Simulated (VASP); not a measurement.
Here is a VASP 6.6.1 calculation.

INCAR

```
PREC = Accurate
ENCUT = 600
EDIFF = 1E-6
ISMEAR = 0
SIGMA = 0.1
LREAL = False
LASPH = True
NELM = 80
ALGO = Fast
ISIF = 3
LWAVE = False
LCHARG = False
GGA = PS
IBRION = 2
NSW = 100
EDIFFG = -0.005
```

KPOINTS

```
regular mesh
0
Gamma
  14 14 14
```

File POSCAR:

```
Al2Cu
1.0
   -2.0303375000      2.0303375000      2.8510940000
    2.0303375000     -2.0303375000      2.8510940000
    2.0303375000      2.0303375000     -2.8510940000
Al Cu
2 1
Direct
    0.7500000000      0.2500000000      0.5000000000
    0.2500000000      0.7500000000      0.5000000000
    0.5000000000      0.5000000000      0.0000000000
```

Potentials or basis: VASP PAW PBE potentials, release 64 (Al, Cu).

Command:

```console
$ cat potpaw_PBE.64/Al/POTCAR potpaw_PBE.64/Cu/POTCAR > POTCAR
$ mpirun -np 1 vasp_std > vasp.out
```

Q: Predict the band gap on the k mesh.

A: Zero (an odd number of electrons rules out a gap without spin polarisation).

Q: What does it give for the relaxed cell?

A: a = 4.053 Å, b = 4.053 Å, c = 4.053 Å, α = 120.00°, β = 120.00°, γ = 90.00°.

Q: What does it give for the relaxed volume?

A: 15.70 Å³/atom.

Final structure:
```yaml
crystal:
  lattice:
    - [-2.02671, 2.02671, 2.86627]
    - [2.02671, -2.02671, 2.86627]
    - [2.02671, 2.02671, -2.86627]
  atoms:
    - { symbol: Al, position: [0.75000, 0.25000, 0.50000] }
    - { symbol: Al, position: [0.25000, 0.75000, 0.50000] }
    - { symbol: Cu, position: [0.50000, 0.50000, 0.00000] }
```

Caveat: the PAW data sets were made with another functional, which shifts forces and pressure a little.

Run time: the PBEsol cell relaxation behind this (3 atoms in its input) needed 9 min of wall time on one MPI rank of Intel Xeon Platinum 8259CL (Skylake/Cascade Lake). The host was shared, so the time is rough.
